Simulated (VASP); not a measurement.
# BAs (F-43m) in VASP: vibrations by perturbation theory with PBE

Aim: the vibrations by perturbation theory of BAs with PBE.

Everything below comes from runs of VASP 6.6.1. Logs are shortened: lines on timing, memory, paths and dates and some standing lists are left out, and cuts for length are marked.

### 1 The cell of the first run

It takes space group F-43m (No. 216, cubic). The conventional cell has a = 4.777 Å, b = 4.777 Å, c = 4.777 Å, α = 90.00°, β = 90.00°, γ = 90.00°. B (site symmetry -43m) has 4 As at 2.07 Å within 2.7 Å. Within 2.7 Å of As (site symmetry -43m) lie 4 B at 2.07 Å.

### 2 Vibrations by perturbation theory, PBE (13.63 Å³/atom)

The input, INCAR:

```
ALGO = Normal
EDIFF = 1E-8
ENCUT = 500
GGA = PE
GGA_COMPAT = False
IBRION = 8
ISIF = 2
ISMEAR = 0
LASPH = True
LCHARG = True
LEPSILON = True
LREAL = False
LWAVE = False
NELM = 120
NSW = 1
PREC = Accurate
SIGMA = 0.01
```

The input, KPOINTS:

```
k-points
0
Gamma
  10 10 10
```

The input, POSCAR:

```
BAs
1.0
    0.0000000000      2.3884727464      2.3884727464
    2.3884727464      0.0000000000      2.3884727464
    2.3884727464      2.3884727464      0.0000000000
B As
1 1
Direct
    0.0000000000      0.0000000000      0.0000000000
    0.2500000000      0.2500000000      0.2500000000
```

Potentials or basis: VASP PAW PBE potentials, release 64 (B, As).

On the command line:

```console
cat potpaw_PBE.64/B/POTCAR potpaw_PBE.64/As/POTCAR > POTCAR
mpirun -np 1 vasp_std > vasp.out
```

OUTCAR:

```text
EDIFF = 1E-8
   ENCUT = 500
   GGA = PE
   IBRION = 8
   ISIF = 2
   ISMEAR = 0
   LASPH = True
   LEPSILON = True
   LREAL = False
   NELM = 120
   NSW = 1
   PREC = Accurate

 ion  position               nearest neighbor table
   1  0.000  0.000  0.000-   2 2.07   2 2.07   2 2.07   2 2.07
   2  0.250  0.250  0.250-   1 2.07   1 2.07   1 2.07   1 2.07

  LATTYP: Found a face centered cubic cell.
 ALAT       =     4.7769454928

  Lattice vectors:

 A1 = (   0.0000000000,   2.3884727464,   2.3884727464)
 A2 = (   2.3884727464,   0.0000000000,   2.3884727464)
 A3 = (   2.3884727464,   2.3884727464,   0.0000000000)

Analysis of symmetry for initial positions (statically):
=====================================================================
 Subroutine PRICEL returns:
 Original cell was already a primitive cell.

 Routine SETGRP: Setting up the symmetry group for a
 face centered cubic supercell.

 Subroutine GETGRP returns: Found 24 space group operations
 (whereof 24 operations were pure point group operations)
 out of a pool of 48 trial point group operations.

The static configuration has the point symmetry T_d .

Analysis of symmetry for dynamics (positions and initial velocities):
=====================================================================
 Subroutine PRICEL returns:
 Original cell was already a primitive cell.

 Routine SETGRP: Setting up the symmetry group for a
 face centered cubic supercell.

 Subroutine GETGRP returns: Found 24 space group operations
 (whereof 24 operations were pure point group operations)
 out of a pool of 48 trial point group operations.

The dynamic configuration has the point symmetry T_d .

 Subroutine INISYM returns: Found 24 space group operations
 (whereof 24 operations are pure point group operations),
 and found     1 'primitive' translations

----------------------------------------------------------------------------------------

                                     Primitive cell

  volume of cell :      27.2515

  direct lattice vectors                    reciprocal lattice vectors
     0.000000000  2.388472746  2.388472746    -0.209338792  0.209338792  0.209338792
     2.388472746  0.000000000  2.388472746     0.209338792 -0.209338792  0.209338792
     2.388472746  2.388472746  0.000000000     0.209338792  0.209338792 -0.209338792

  length of vectors
     3.377810551  3.377810551  3.377810551     0.362585424  0.362585424  0.362585424

  position of ions in fractional coordinates (direct lattice)
     0.000000000  0.000000000  0.000000000
     0.250000000  0.250000000  0.250000000

  ion indices of the primitive-cell ions
   primitive index   ion index
                 1           1
                 2           2

----------------------------------------------------------------------------------------

 KPOINTS: k-points

Automatic generation of k-mesh.
 Grid dimensions read from file:
 generate k-points for:   10   10   10

 Generating k-lattice:

  Cartesian coordinates                     Fractional coordinates (reciprocal lattice)
    -0.020933879  0.020933879  0.020933879     0.100000000  0.000000000  0.000000000
     0.020933879 -0.020933879  0.020933879     0.000000000  0.100000000  0.000000000
[... 413 lines left out ...]
  ---------------------------------------------------
  free energy    TOTEN  =        -0.72256288 eV

  energy without entropy =       -0.72256288

------------------------ aborting loop because EDIFF is reached ----------------------------------------

--------------------------------------- Ionic step        2  -------------------------------------------

------------------------ aborting loop because EDIFF is reached ----------------------------------------

--------------------------------------- Ionic step        3  -------------------------------------------

------------------------ aborting loop because EDIFF is reached ----------------------------------------

 PIEZOELECTRIC TENSOR FIELD DIRECTION 3  (e Angst)
 -----------------------------------------------------------------------------
    -0.00042  0.16686  0.00000           ( -0.00000  0.09911  0.00000)
     0.16686 -0.00042  0.00000           (  0.09911 -0.00000  0.00000)
     0.00000  0.00000 -0.00004           (  0.00000  0.00000 -0.00000)

 PIEZOELECTRIC TENSOR FIELD DIRECTION 3  (C/m^2)
 -----------------------------------------------------------------------------
    -0.00025  0.09810  0.00000
     0.09810 -0.00025  0.00000
     0.00000  0.00000 -0.00002

--------------------------------------- Ionic step        4  -------------------------------------------

------------------------ aborting loop because EDIFF is reached ----------------------------------------

[... ionic steps 5 to 6 ...]

--------------------------------------- Ionic step        7  -------------------------------------------

 Free energy of the ion-electron system (eV)
  ---------------------------------------------------
  ---------------------------------------------------
  free energy    TOTEN  =        -0.03663479 eV

  energy without entropy =       -0.03663479

------------------------ aborting loop because EDIFF is reached ----------------------------------------

 INTERNAL STRAIN TENSOR  FOR ION    2  DIRECTION 1   (eV/Angst):
 -----------------------------------------------------------------------------
     0.00563  0.00000  0.00000
     0.00000 -0.00054 -7.21600
     0.00000 -7.21600 -0.00054

 MACROSCOPIC STATIC DIELECTRIC TENSOR (including local field effects in DFT)
 ------------------------------------------------------
           9.875684    -0.000000     0.000000
          -0.000000     9.875684     0.000000
          -0.000000    -0.000000     9.875684
 ------------------------------------------------------

 PIEZOELECTRIC TENSOR (including local field effects)  for field in x, y, z        (e  Angst)
          XX          YY          ZZ          XY          YZ          ZX
  --------------------------------------------------------------------------------
  x    -0.00000     0.00000     0.00000     0.00000     0.16124     0.00000
  y     0.00000    -0.00000    -0.00000     0.00000     0.00000     0.16124
  z    -0.00000     0.00000     0.00000     0.16124     0.00000     0.00000

 PIEZOELECTRIC TENSOR (including local field effects)  for field in x, y, z        (C/m^2)
          XX          YY          ZZ          XY          YZ          ZX
  --------------------------------------------------------------------------------
  x    -0.00000     0.00000     0.00000     0.00000     0.09479     0.00000
  y     0.00000    -0.00000    -0.00000     0.00000     0.00000     0.09479
  z    -0.00000     0.00000     0.00000     0.09479     0.00000     0.00000

 BORN EFFECTIVE CHARGES (including local field effects) (in |e|, cummulative output)
 ---------------------------------------------------------------------------------
 ion    1
    1    -0.53209     0.00000     0.00000
    2     0.00000    -0.53209     0.00000
    3    -0.00000    -0.00000    -0.53209
 ion    2
    1     0.53209    -0.00000    -0.00000
    2    -0.00000     0.53209    -0.00000
    3     0.00000     0.00000     0.53209

 INTERNAL STRAIN TENSOR FOR ION    2 for displacements in x,y,z  (eV/Angst):
          X           Y           Z          XY          YZ          ZX
  --------------------------------------------------------------------------------
  x     0.00000    -0.00000    -0.00000     0.00000    -7.21600     0.00000
  y     0.00000    -0.00000     0.00000     0.00000     0.00000    -7.21600
  z    -0.00000    -0.00000     0.00000    -7.21600     0.00000     0.00000

 SECOND DERIVATIVES (NOT SYMMETRIZED)
 ------------------------------------
               1X          1Y          1Z          2X          2Y          2Z
  1X   -16.831340    0.000000    0.000000   16.831340    0.000000    0.000000
  1Y     0.000000  -16.831340    0.000000    0.000000   16.831340    0.000000
  1Z     0.000000    0.000000  -16.831340    0.000000    0.000000   16.831340
  2X    16.835949    0.000000    0.000000  -16.835949    0.000000    0.000000
  2Y     0.000000   16.835949    0.000000    0.000000  -16.835949    0.000000
  2Z     0.000000    0.000000   16.835949    0.000000    0.000000  -16.835949

 Eigenvectors and eigenvalues of the dynamical matrix
 ----------------------------------------------------

   1 f  =   20.866709 THz   131.109402 2PiTHz  696.038503 cm-1    86.297737 meV
             X         Y         Z           dx          dy          dz
      0.000000  0.000000  0.000000     0.000000    0.934810    0.000000
      1.194236  1.194236  1.194236     0.000000   -0.355149    0.000000
[... 21 lines left out ...]
   6 f/i=    0.000948 THz     0.005959 2PiTHz    0.031634 cm-1     0.003922 meV
             X         Y         Z           dx          dy          dz
      0.000000  0.000000  0.000000     0.000000    0.000000   -0.355149
      1.194236  1.194236  1.194236     0.000000    0.000000   -0.934810

--------------------------------------------------------------------------------------------------------

 MACROSCOPIC STATIC DIELECTRIC TENSOR IONIC CONTRIBUTION
 ------------------------------------------------------
           0.111677    -0.000000    -0.000000
          -0.000000     0.111677     0.000000
          -0.000000     0.000000     0.111677
 ------------------------------------------------------

 ELASTIC MODULI CONTR FROM IONIC RELAXATION (kBar)
 Direction    XX          YY          ZZ          XY          YZ          ZX
 --------------------------------------------------------------------------------
 XX          -0.0000      0.0000      0.0000     -0.0000      0.0000      0.0000
 YY           0.0000     -0.0000      0.0000     -0.0000     -0.0000     -0.0000
 ZZ           0.0000      0.0000     -0.0000      0.0000     -0.0000      0.0000
 XY          -0.0000     -0.0000      0.0000   -190.6134      0.0000      0.0000
 YZ           0.0000     -0.0000     -0.0000      0.0000   -190.6134      0.0000
 ZX           0.0000     -0.0000      0.0000      0.0000      0.0000   -190.6134
 --------------------------------------------------------------------------------

 PIEZOELECTRIC TENSOR IONIC CONTR  for field in x, y, z        (C/m^2)
          XX          YY          ZZ          XY          YZ          ZX
  --------------------------------------------------------------------------------
  x     0.00000    -0.00000    -0.00000     0.00000    -0.13729     0.00000
  y     0.00000    -0.00000     0.00000     0.00000     0.00000    -0.13729
  z    -0.00000    -0.00000     0.00000    -0.13729    -0.00000    -0.00000
```

Wall time 5 min (1 thread of Intel Xeon 8481C, shared host); peak memory 0.25 GiB.

What came out:

```yaml
Electronic_dielectric_tensor_diagonal: 9.88
Born_charges_mean_of_the_diagonal: B -0.53; As +0.53 e
Highest_phonon_frequency_at_Γ_LO-TO_splitting_left_out: 696 cm⁻¹
```

Phonon frequencies in cm⁻¹ (negative: imaginary):
```
              q point        frequencies
(0.000, 0.000, 0.000)  0 0 0 696 696 696
```

Electronic dielectric tensor:
```
9.88 0.00 0.00
0.00 9.88 0.00
0.00 0.00 9.88
```

Born effective charge tensors (e):
atom 1, B
```
-0.53  0.00  0.00
 0.00 -0.53  0.00
 0.00  0.00 -0.53
```
atom 2, As
```
0.53 0.00 0.00
0.00 0.53 0.00
0.00 0.00 0.53
```

Caveat: the cell stands under pressure or tension, which shifts response properties.
